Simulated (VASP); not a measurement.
# LiOsRu3 (P4mm) in VASP: relaxation of cell and atoms with PBE

Aim: the relaxation of cell and atoms of LiOsRu3 with PBE.

Program: VASP 6.6.1. These are calculated values, not measurements. Logs are shortened: lines on timing, memory, paths and dates and some standing lists are left out, and cuts for length are marked.

## (1) The cell of the first run

Symmetry: P4mm, No. 99, tetragonal system. Conventional cell: a = 3.879 Å, b = 3.879 Å, c = 5.550 Å, α = 90.00°, β = 90.00°, γ = 90.00°. Within 3.9 Å of Li (site symmetry 4mm) lie 12 Ru at 2.90 to 3.48 Å and 4 Os at 3.05 Å and 4 Li at 3.88 Å. Ru (site symmetry 4mm) has 1 Os at 2.27 Å and 4 Ru at 2.59 Å and 4 Li at 2.90 Å within 3.0 Å. Ru (site symmetry 2mm) has 2 Os at 2.49 Å and 6 Ru at 2.59 to 2.74 Å and 2 Li at 3.29 Å within 3.3 Å. Os (site symmetry 4mm) has 5 Ru at 2.27 to 2.49 Å and 4 Li at 3.05 Å within 3.1 Å.

## (2) Relaxation of cell and atoms, PBE

File INCAR:

```
  ALGO = Fast
  EDIFF = 1E-7
  EDIFFG = -0.01
  ENCUT = 600
  GGA = PE
  IBRION = 2
  ISIF = 3
  ISMEAR = 0
  LASPH = True
  LCHARG = False
  LREAL = False
  LWAVE = False
  NELM = 60
  NSW = 100
  PREC = Accurate
  SIGMA = 0.1
```

File KPOINTS:

```
k-points
0
Gamma
  10 10 8
```

File POSCAR:

```
LiOsRu3
1.0
    3.8792624282      0.0000000000      0.0000000000
    0.0000000000      3.8792624282      0.0000000000
    0.0000000000      0.0000000000      5.5495633440
Li Ru Os
1 3 1
Direct
    0.0000000000      0.0000000000      0.9145480029
    0.5000000000      0.5000000000      0.0836374112
    0.0000000000      0.5000000000      0.3938744576
    0.5000000000      0.0000000000      0.3938744576
    0.5000000000      0.5000000000      0.6740656707
```

Potentials or basis: VASP PAW PBE potentials, release 64 (Li_sv, Ru_pv, Os).

Command:

```bash
cat potpaw_PBE.64/Li_sv/POTCAR potpaw_PBE.64/Ru_pv/POTCAR potpaw_PBE.64/Os/POTCAR > POTCAR
mpirun -np 1 vasp_std > vasp.out
```

OUTCAR:

```text
EDIFF = 1E-7
   EDIFFG = -0.01
   ENCUT = 600
   GGA = PE
   IBRION = 2
   ISIF = 3
   ISMEAR = 0
   LASPH = True
   LREAL = False
   NELM = 60
   NSW = 100
   PREC = Accurate

 ion  position               nearest neighbor table
   1  0.000  0.000  0.915-   2 2.90   2 2.90   2 2.90   2 2.90
   2  0.500  0.500  0.084-   5 2.27   4 2.59   3 2.59   4 2.59   3 2.59   1 2.90   1 2.90   1 2.90
                             1 2.90   5 3.28
   3  0.000  0.500  0.394-   5 2.49   5 2.49   2 2.59   2 2.59   4 2.74   4 2.74   4 2.74   4 2.74

   4  0.500  0.000  0.394-   5 2.49   5 2.49   2 2.59   2 2.59   3 2.74   3 2.74   3 2.74   3 2.74

   5  0.500  0.500  0.674-   2 2.27   3 2.49   4 2.49   4 2.49   3 2.49   2 3.28

  LATTYP: Found a simple tetragonal cell.
 ALAT       =     3.8792624282
 C/A-ratio  =     1.4305717766

  Lattice vectors:

 A1 = (   3.8792624282,   0.0000000000,   0.0000000000)
 A2 = (   0.0000000000,   3.8792624282,   0.0000000000)
 A3 = (   0.0000000000,   0.0000000000,   5.5495633440)

Analysis of symmetry for initial positions (statically):
=====================================================================
 Subroutine PRICEL returns:
 Original cell was already a primitive cell.

 Routine SETGRP: Setting up the symmetry group for a
 simple tetragonal supercell.

 Subroutine GETGRP returns: Found  8 space group operations
 (whereof  8 operations were pure point group operations)
 out of a pool of 16 trial point group operations.

The static configuration has the point symmetry C_4v.

Analysis of symmetry for dynamics (positions and initial velocities):
=====================================================================
 Subroutine PRICEL returns:
 Original cell was already a primitive cell.

 Routine SETGRP: Setting up the symmetry group for a
 simple tetragonal supercell.

 Subroutine GETGRP returns: Found  8 space group operations
 (whereof  8 operations were pure point group operations)
 out of a pool of 16 trial point group operations.

The dynamic configuration has the point symmetry C_4v.

 Subroutine INISYM returns: Found  8 space group operations
 (whereof  8 operations are pure point group operations),
 and found     1 'primitive' translations

----------------------------------------------------------------------------------------

                                     Primitive cell

  volume of cell :      83.5136

  direct lattice vectors                    reciprocal lattice vectors
     3.879262428  0.000000000  0.000000000     0.257780962  0.000000000  0.000000000
     0.000000000  3.879262428  0.000000000     0.000000000  0.257780962  0.000000000
     0.000000000  0.000000000  5.549563344     0.000000000  0.000000000  0.180194357

  length of vectors
     3.879262428  3.879262428  5.549563344     0.257780962  0.257780962  0.180194357

  position of ions in fractional coordinates (direct lattice)
     0.000000000  0.000000000  0.914548003
     0.500000000  0.500000000  0.083637411
     0.000000000  0.500000000  0.393874458
     0.500000000  0.000000000  0.393874458
     0.500000000  0.500000000  0.674065671

  ion indices of the primitive-cell ions
   primitive index   ion index
                 1           1
                 2           2
                 3           3
                 4           4
                 5           5

----------------------------------------------------------------------------------------

 KPOINTS: k-points

Automatic generation of k-mesh.
 Grid dimensions read from file:
 generate k-points for:   10   10    8

 Generating k-lattice:

  Cartesian coordinates                     Fractional coordinates (reciprocal lattice)
     0.025778096  0.000000000  0.000000000     0.100000000  0.000000000  0.000000000
     0.000000000  0.025778096  0.000000000     0.000000000  0.100000000  0.000000000
     0.000000000  0.000000000  0.022524295     0.000000000  0.000000000  0.125000000

  Length of vectors
     0.025778096  0.025778096  0.022524295

  Shift w.r.t. Gamma in fractional coordinates (k-lattice)
     0.000000000  0.000000000  0.000000000

 Subroutine IBZKPT returns following result:
 ===========================================

 Found    105 irreducible k-points:

 Following reciprocal coordinates:
            Coordinates               Weight
  0.000000  0.000000  0.000000      1.000000
  0.100000  0.000000  0.000000      4.000000
  0.200000  0.000000  0.000000      4.000000
  0.300000  0.000000  0.000000      4.000000
  0.400000  0.000000  0.000000      4.000000
  0.500000  0.000000  0.000000      2.000000
[... 16 lines left out ...]
  0.100000  0.000000  0.125000      8.000000
  0.200000  0.000000  0.125000      8.000000
 [... further k-points ...]
   k-points           NKPTS =    105   k-points in BZ     NKDIM =    105   number of bands    NBANDS=     31
   number of dos      NEDOS =    301   number of ions     NIONS =      5
   total plane-waves  NPLWV =  49152
   dimension x,y,z NGX =    32 NGY =   32 NGZ =   48
   dimension x,y,z NGXF=    64 NGYF=   64 NGZF=   96
   ions per type =               1   3   1
   NGX,Y,Z   is equivalent  to a cutoff of  13.71, 13.71, 14.38 a.u.
   NGXF,Y,Z  is equivalent  to a cutoff of  27.43, 27.43, 28.76 a.u.
 SYSTEM =  unknown system
   PREC   = accura    normal or accurate (medium, high low for compatibility)
   ISTART =      0    job   : 0-new  1-cont  2-samecut
   ICHARG =      2    charge: 1-file 2-atom 10-const
   ISPIN  =      1    spin polarized calculation?
   LNONCOLLINEAR =      F non collinear calculations
   LSORBIT =      F    spin-orbit coupling
   LASPH  =      T    aspherical Exc in radial PAW
   ENCUT  =  600.0 eV  44.10 Ry    6.64 a.u.   7.75  7.75 11.08*2*pi/ulx,y,z
   NELM   =     60;   NELMIN=  2; NELMDL= -5     # of ELM steps
   EDIFF  = 0.1E-06   stopping-criterion for ELM
   LREAL  =      F    real-space projection
   EDIFFG = -.1E-01   stopping-criterion for IOM
   NSW    =    100    number of steps for IOM
   IBRION =      2    ionic relax: 0-MD 1-quasi-New 2-CG
   NFREE  =      1    steps in history (QN), initial steepest desc. (CG)
   ISIF   =      3    stress and relaxation
   ISYM   =      2    0-nonsym 1-usesym 2-fastsym
   POTIM  = 0.5000    time-step for ionic-motion
   TEBEG  =    0.0;   TEEND  =   0.0 temperature during run
   PSTRESS=    0.0 pullay stress
   NELECT =      53.0000    total number of electrons
   NUPDOWN=      -1.0000    fix difference up-down
   EMIN   =  10.00;   EMAX   =-10.00  energy-range for DOS
   EFERMI =   0.00;   METHOD = LEGACY
   ISMEAR =     0;   SIGMA  =   0.10  broadening in eV -4-tet -1-fermi 0-gaus
   EFERMI_NEDOS =   21; number of points for ismear=-14 and -15
   IALGO  =     68    algorithm
   IMIX   =      4    mixing-type and parameters
     AMIX     =   0.40;   BMIX     =  1.00
     AMIX_MAG =   1.60;   BMIX_MAG =  1.00
  volume/ion in A,a.u.               =      16.70       112.72
  Fermi-wavevector in a.u.,A,eV,Ry     =   1.406850  2.658561 26.929011  1.979226
  Thomas-Fermi vector in A             =   2.529169
   LORBIT       =      0    0 simple, 1 ext, 2 COOP (PROOUT), +10 PAW based schemes
   GGA     = PE    functional components
   LHFCALC =     F    Hartree Fock is set to
   AEXX    =    0.0000 exact exchange contribution
   IVDW    =     0    specifies the selected vdW correction
   LEPSILON=     F    determine dielectric tensor
   LRPA    =     F    only Hartree local field effects (RPA)
 conjugate gradient relaxation of ions
 non-spin polarized calculation
 RMM-DIIS sequential band-by-band and
 Gauss-broadening in eV      SIGMA  =   0.10
  energy-cutoff  :      600.00
  volume of cell :       83.51
 maximum number of plane-waves:      2808
 NGX is ok and might be reduce to    32

--------------------------------------- Ionic step        1  -------------------------------------------

 number of electron      53.0000006 magnetization

 Free energy of the ion-electron system (eV)
  ---------------------------------------------------
  ext. energy  EPLUGINS =         0.00000000
  ---------------------------------------------------
  free energy    TOTEN  =       -37.19471311 eV

  energy without entropy =      -37.14943294  energy(sigma->0) =      -37.17207303

------------------------ aborting loop because EDIFF is reached ----------------------------------------

  FORCE on cell =-STRESS in cart. coord.  units (eV):
  Direction    XX          YY          ZZ          XY          YZ          ZX
  --------------------------------------------------------------------------------------
  -------------------------------------------------------------------------------------
  Total        0.2140553      0.2140553      0.3771865      0.0000000      0.0000000      0.0000000
  in kB        4.1065728      4.1065728      7.2361840      0.0000000      0.0000000      0.0000000
  external PRESSURE =       5.1497765 kB  Pullay stress =       0.0000000 kB
[... 297 lines left out ...]
  energy  without entropy=      -37.1497295472  energy(sigma->0) =      -37.17243893

--------------------------------------- Ionic step        9  -------------------------------------------

 number of electron      53.0000005 magnetization

 Free energy of the ion-electron system (eV)
  ---------------------------------------------------
  ext. energy  EPLUGINS =         0.00000000
  ---------------------------------------------------
  free energy    TOTEN  =       -37.19516479 eV

  energy without entropy =      -37.14977372  energy(sigma->0) =      -37.17246925

 E-fermi :   7.1749     XC(G=0): -11.6500

 val. band max:        7.1701187867   @ k =   0.3000   0.3000   0.3750
 cond. band min:       7.1762036512   @ k =   0.5000   0.2000   0.5000
 fundamental gap:      0.0060848645
 Fermi energy:         7.1749344680

 k-point     1 :       0.0000    0.0000    0.0000
  band No.  band energies     occupation
      1     -38.3075      2.00000
      2     -35.8669      2.00000
      3     -35.8610      2.00000
      4     -35.8610      2.00000
      5     -35.5374      2.00000
      6     -35.4401      2.00000
[... 805 lines left out ...]
     30       8.5253      0.00000
     31       9.1347      0.00000

 [... further k-points ...]

------------------------ aborting loop because EDIFF is reached ----------------------------------------

  FORCE on cell =-STRESS in cart. coord.  units (eV):
  Direction    XX          YY          ZZ          XY          YZ          ZX
  --------------------------------------------------------------------------------------
  -------------------------------------------------------------------------------------
  Total        0.0164444      0.0164444      0.0083177      0.0000000      0.0000000      0.0000000
  in kB        0.3147185      0.3147185      0.1591859      0.0000000      0.0000000      0.0000000
  external PRESSURE =       0.2628743 kB  Pullay stress =       0.0000000 kB
[... 20 lines left out ...]
  FREE ENERGIE OF THE ION-ELECTRON SYSTEM (eV)
  ---------------------------------------------------
  free  energy   TOTEN  =       -37.1951647866 eV

  energy  without entropy=      -37.1497737162  energy(sigma->0) =      -37.17246925

 reached required accuracy - stopping structural energy minimisation
```

Run time: 53 min. Hardware: 1 thread of Intel Xeon 8259CL, shared host; peak memory 0.47 GiB.

Results:

```yaml
Free_energy: -37.1952 eV
Relaxed_volume: 16.74 Å³/atom
Relaxed_cell: a = 3.881 Å, b = 3.881 Å, c = 5.559 Å, α = 90.00°, β = 90.00°, γ = 90.00°
Space_group_after_relaxing_to_0.1_Å: P4mm (No. 99)
Energy_gained_by_relaxing: 0.1 meV/atom
Ionic_steps: 9
Pressure_after_relaxing: 0.0 GPa
Largest_force_after_relaxing: 0.010 eV/Å
Band_gap_on_the_k_mesh: zero (an odd number of electrons rules out a gap without spin polarisation)
```

Forces in eV/Å, atoms in the order of the input:
```
Li   0.000  0.000 -0.010
Ru   0.000  0.000  0.004
Ru   0.000  0.000 -0.002
Ru   0.000  0.000 -0.002
Os   0.000  0.000  0.010
```

Step by step:
| step | energy change (eV) | largest force (eV/Å) | pressure (GPa) | volume (Å³) |
| --- | --- | --- | --- | --- |
| 1 | 0.0000 | 0.0167 | 0.51 | 83.51 |
| 2 | 0.0010 | 0.0356 | -0.96 | 84.16 |
| 3 | -0.0004 | 0.0113 | 0.00 | 83.74 |
| 4 | -0.0004 | 0.0113 | -0.02 | 83.75 |
| 5 | -0.0004 | 0.0108 | -0.01 | 83.74 |
| 6 | -0.0004 | 0.0191 | -0.01 | 83.74 |
| 7 | -0.0004 | 0.0180 | 0.00 | 83.74 |
| 8 | -0.0004 | 0.0150 | 0.00 | 83.73 |
| 9 | -0.0005 | 0.0096 | 0.03 | 83.72 |

Final structure:
```cif
data_structure
_symmetry_space_group_name_H-M 'P 1'
_symmetry_Int_Tables_number 1
_cell_length_a 3.8808
_cell_length_b 3.8808
_cell_length_c 5.5585
_cell_angle_alpha 90.000
_cell_angle_beta 90.000
_cell_angle_gamma 90.000
_cell_volume 83.72
loop_
_atom_site_label
_atom_site_type_symbol
_atom_site_fract_x
_atom_site_fract_y
_atom_site_fract_z
_atom_site_occupancy
Li1 Li 0.00000 0.00000 0.91390 1
Ru1 Ru 0.50000 0.50000 0.08372 1
Ru2 Ru 0.00000 0.50000 0.39407 1
Ru3 Ru 0.50000 0.00000 0.39407 1
Os1 Os 0.50000 0.50000 0.67425 1
```

Caveat: the cutoff is under 1.25 times the usual one of these potentials, so pressure, stress and relaxed cells hold a basis-set (Pulay) error; spin-orbit coupling is left out, which moves the levels of the heavy elements.
